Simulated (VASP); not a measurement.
# Pd (Fm-3m) in VASP: relaxation of cell and atoms with LDA

Aim: the relaxation of cell and atoms of Pd with LDA.

Everything below comes from runs of VASP 6.6.1. Logs are shortened: lines on timing, memory, paths and dates and some standing lists are left out, and cuts for length are marked.

## Step 1: The cell of the first run

It takes space group Fm-3m (No. 225, cubic). The conventional cell has a = 3.842 Å, b = 3.842 Å, c = 3.842 Å, α = 90.00°, β = 90.00°, γ = 90.00°. Pd (site symmetry m-3m) has 12 Pd at 2.72 Å within 3.6 Å.

## Step 2: Relaxation of cell and atoms, LDA

Input file INCAR:

```
PREC = Accurate
ENCUT = 500
EDIFF = 1E-7
ISMEAR = -1
SIGMA = 0.05
LREAL = False
LASPH = True
NELM = 120
ALGO = Normal
ISIF = 3
LWAVE = False
LCHARG = False
IBRION = 2
NSW = 60
EDIFFG = -0.005
GGA_COMPAT = False
NELMIN = 4
```

Input file KPOINTS:

```
Automatic mesh
0
Gamma
  18 18 18
```

Input file POSCAR:

```
Pd
1.0
    0.0000000000      1.9211397313      1.9211397313
    1.9211397313      0.0000000000      1.9211397313
    1.9211397313      1.9211397313      0.0000000000
Pd
1
Direct
    0.0000000000      0.0000000000      0.0000000000
```

Potentials or basis: VASP PAW LDA potentials, release 64 (Pd).

Launch:

```sh
> cat potpaw_LDA.64/Pd/POTCAR > POTCAR
> mpirun -np 1 vasp_std > vasp.out
```

OUTCAR:

```text
PREC = Accurate
   ENCUT = 500
   EDIFF = 1E-7
   ISMEAR = -1
   LREAL = False
   LASPH = True
   NELM = 120
   ISIF = 3
   IBRION = 2
   NSW = 60
   EDIFFG = -0.005
   NELMIN = 4

 ion  position               nearest neighbor table
   1  0.000  0.000  0.000-

  LATTYP: Found a face centered cubic cell.
 ALAT       =     3.8422794626

  Lattice vectors:

 A1 = (   0.0000000000,   1.9211397313,   1.9211397313)
 A2 = (   1.9211397313,   0.0000000000,   1.9211397313)
 A3 = (   1.9211397313,   1.9211397313,   0.0000000000)

Analysis of symmetry for initial positions (statically):
=====================================================================
 Subroutine PRICEL returns:
 Original cell was already a primitive cell.

 Routine SETGRP: Setting up the symmetry group for a
 face centered cubic supercell.

 Subroutine GETGRP returns: Found 48 space group operations
 (whereof 48 operations were pure point group operations)
 out of a pool of 48 trial point group operations.

The static configuration has the point symmetry O_h .

Analysis of symmetry for dynamics (positions and initial velocities):
=====================================================================
 Subroutine PRICEL returns:
 Original cell was already a primitive cell.

 Routine SETGRP: Setting up the symmetry group for a
 face centered cubic supercell.

 Subroutine GETGRP returns: Found 48 space group operations
 (whereof 48 operations were pure point group operations)
 out of a pool of 48 trial point group operations.

The dynamic configuration has the point symmetry O_h .

 Subroutine INISYM returns: Found 48 space group operations
 (whereof 48 operations are pure point group operations),
 and found     1 'primitive' translations

----------------------------------------------------------------------------------------

                                     Primitive cell

  volume of cell :      14.1810

  direct lattice vectors                    reciprocal lattice vectors
     0.000000000  1.921139731  1.921139731    -0.260262172  0.260262172  0.260262172
     1.921139731  0.000000000  1.921139731     0.260262172 -0.260262172  0.260262172
     1.921139731  1.921139731  0.000000000     0.260262172  0.260262172 -0.260262172

  length of vectors
     2.716901863  2.716901863  2.716901863     0.450787306  0.450787306  0.450787306

  position of ions in fractional coordinates (direct lattice)
     0.000000000  0.000000000  0.000000000

  ion indices of the primitive-cell ions
[... 84 lines left out ...]
   PSTRESS=    0.0 pullay stress
   NELECT =      10.0000    total number of electrons
   NUPDOWN=      -1.0000    fix difference up-down
   EMIN   =  10.00;   EMAX   =-10.00  energy-range for DOS
   EFERMI =   0.00;   METHOD = LEGACY
   ISMEAR =    -1;   SIGMA  =   0.05  broadening in eV -4-tet -1-fermi 0-gaus
   EFERMI_NEDOS =   21; number of points for ismear=-14 and -15
   IALGO  =     38    algorithm
   IMIX   =      4    mixing-type and parameters
     AMIX     =   0.40;   BMIX     =  1.00
     AMIX_MAG =   1.60;   BMIX_MAG =  1.00
  volume/ion in A,a.u.               =      14.18        95.70
  Fermi-wavevector in a.u.,A,eV,Ry     =   1.457155  2.753624 28.889277  2.123302
  Thomas-Fermi vector in A             =   2.573990
   LORBIT       =      0    0 simple, 1 ext, 2 COOP (PROOUT), +10 PAW based schemes
   GGA     = CA    functional components
   LHFCALC =     F    Hartree Fock is set to
   AEXX    =    0.0000 exact exchange contribution
   IVDW    =     0    specifies the selected vdW correction
   LEPSILON=     F    determine dielectric tensor
   LRPA    =     F    only Hartree local field effects (RPA)
 conjugate gradient relaxation of ions
 non-spin polarized calculation
  energy-cutoff  :      500.00
  volume of cell :       14.18
 maximum number of plane-waves:       370
   NGX =  9   NGY =  9   NGZ =  9

--------------------------------------- Ionic step        1  -------------------------------------------

 number of electron      10.0000005 magnetization

 Free energy of the ion-electron system (eV)
  ---------------------------------------------------
  ext. energy  EPLUGINS =         0.00000000
  ---------------------------------------------------
  free energy    TOTEN  =        -6.50692241 eV

  energy without entropy =       -6.48975003  energy(sigma->0) =       -6.49833622

------------------------ aborting loop because EDIFF is reached ----------------------------------------

  FORCE on cell =-STRESS in cart. coord.  units (eV):
  Direction    XX          YY          ZZ          XY          YZ          ZX
  --------------------------------------------------------------------------------------
  -------------------------------------------------------------------------------------
  Total       -0.0185949     -0.0185949     -0.0185949      0.0000000      0.0000000     -0.0000000
  in kB       -2.1008612     -2.1008612     -2.1008612      0.0000000      0.0000000     -0.0000000
  external PRESSURE =      -2.1008612 kB  Pullay stress =       0.0000000 kB
[... 57 lines left out ...]
--------------------------------------- Ionic step        3  -------------------------------------------

 number of electron      10.0000005 magnetization

 Free energy of the ion-electron system (eV)
  ---------------------------------------------------
  ext. energy  EPLUGINS =         0.00000000
  ---------------------------------------------------
  free energy    TOTEN  =        -6.50693090 eV

  energy without entropy =       -6.48978105  energy(sigma->0) =       -6.49835597

 E-fermi :  10.3072     XC(G=0): -13.7643

 val. band max:       10.3021677631   @ k =  -0.4444   0.3889   0.1111
 cond. band min:      10.3074676237   @ k =   0.5000   0.1111   0.0000
 fundamental gap:      0.0052998606
 Fermi energy:        10.3072425063

 k-point     1 :       0.0000    0.0000    0.0000
  band No.  band energies     occupation
      1       2.7432      2.00000
      2       7.2375      2.00000
      3       7.2375      2.00000
      4       7.2375      2.00000
      5       8.9951      2.00000
      6       8.9951      2.00000
      7      27.4359      0.00000
      8      32.3881      0.00000
      9      32.3881      0.00000
[... 265 lines left out ...]
 k-point    24 :      -0.2222    0.0556    0.0000
  band No.  band energies     occupation
      1       4.5050      2.00000
      2       6.9921      2.00000
      3       7.5886      2.00000
      4       7.6258      2.00000
      5       8.8550      2.00000
      6       9.4223      2.00000
      7      25.5015      0.00000
      8      28.6364      0.00000
      9      32.8703      0.00000

 [... further k-points ...]
[... 5 lines left out ...]
  --------------------------------------------------------------------------------------
  -------------------------------------------------------------------------------------
  Total        0.0003338      0.0003338      0.0003338      0.0000000      0.0000000     -0.0000000
  in kB        0.0377444      0.0377444      0.0377444      0.0000000      0.0000000     -0.0000000
  external PRESSURE =       0.0377444 kB  Pullay stress =       0.0000000 kB
[... 16 lines left out ...]
  FREE ENERGIE OF THE ION-ELECTRON SYSTEM (eV)
  ---------------------------------------------------
  free  energy   TOTEN  =        -6.5069308959 eV

  energy  without entropy=       -6.4897810529  energy(sigma->0) =       -6.49835597

 reached required accuracy - stopping structural energy minimisation
```

OSZICAR:

```text
N       E                     dE             d eps       ncg     rms          rms(c)
DAV:   1     0.366359726341E+02    0.36636E+02   -0.51801E+03  3566   0.101E+03
DAV:   2    -0.650821031299E+01   -0.43144E+02   -0.42074E+02  3806   0.192E+02
DAV:   3    -0.685368968215E+01   -0.34548E+00   -0.34396E+00  4040   0.202E+01
DAV:   4    -0.685555875372E+01   -0.18691E-02   -0.18689E-02  4202   0.137E+00
[... 16 lines left out ...]
DAV:   1    -0.650731993995E+01   -0.42028E-03   -0.79224E-03  3567   0.102E+00    0.136E-01
DAV:   2    -0.650693396375E+01    0.38598E-03   -0.19024E-03  3550   0.407E-01    0.346E-02
DAV:   3    -0.650693083471E+01    0.31290E-05   -0.13357E-05  4132   0.288E-02    0.206E-02
DAV:   4    -0.650693088253E+01   -0.47829E-07   -0.44901E-06  3912   0.171E-02    0.116E-03
DAV:   5    -0.650693089591E+01   -0.13371E-07   -0.38266E-08  3302   0.186E-03
   3 F= -.65069309E+01 E0= -.64983560E+01  d E =-.848535E-05
```

CONTCAR:

```text
Pd
   1.00000000000000
     0.0000000000000000    1.9205618877117796    1.9205618877117796
     1.9205618877117796    0.0000000000000000    1.9205618877117796
     1.9205618877117796    1.9205618877117796    0.0000000000000000
  Pd
     1
Direct
     0.0000000000000000    0.0000000000000000    0.0000000000000000

  0.00000000E+00  0.00000000E+00  0.00000000E+00
```

Run time: 30 s. Hardware: 1 thread of Intel Xeon (Emerald Rapids), shared host; peak memory 0.15 GiB.

Results:

```
Free energy                           : -6.5069 eV
Relaxed volume                        : 14.17 Å³/atom
Relaxed cell                          : a = 2.716 Å, b = 2.716 Å, c = 2.716 Å, α = 60.00°, β = 60.00°, γ = 60.00°
Space group after relaxing (to 0.1 Å) : Fm-3m (No. 225)
Energy gained by relaxing             : 0.0 meV/atom
Ionic steps                           : 3
Pressure after relaxing               : 0.0 GPa
Band gap on the k mesh                : zero (bands 5 and 6 overlap by 1.70 eV)
```

Final structure:
```cif
data_structure
_symmetry_space_group_name_H-M 'P 1'
_symmetry_Int_Tables_number 1
_cell_length_a 2.7161
_cell_length_b 2.7161
_cell_length_c 2.7161
_cell_angle_alpha 60.000
_cell_angle_beta 60.000
_cell_angle_gamma 60.000
_cell_volume 14.17
loop_
_atom_site_label
_atom_site_type_symbol
_atom_site_fract_x
_atom_site_fract_y
_atom_site_fract_z
_atom_site_occupancy
Pd1 Pd 0.00000 0.00000 0.00000 1
```

Levels at points of the mesh, in eV from the Fermi level:
```tsv
k point	band 2	band 3	band 4	band 5	band 6	band 7	band 8	band 9
(0.00, 0.00, 0.00)	-3.07	-3.07	-3.07	-1.31	-1.31	17.13	22.08	22.08
(0.50, 0.00, 0.00)	-3.11	-3.11	-0.02	-0.02	0.84	7.57	16.51	21.30
(0.50, 0.50, 0.00)	-5.50	-0.04	0.31	0.31	3.24	11.14	13.27	13.27
```
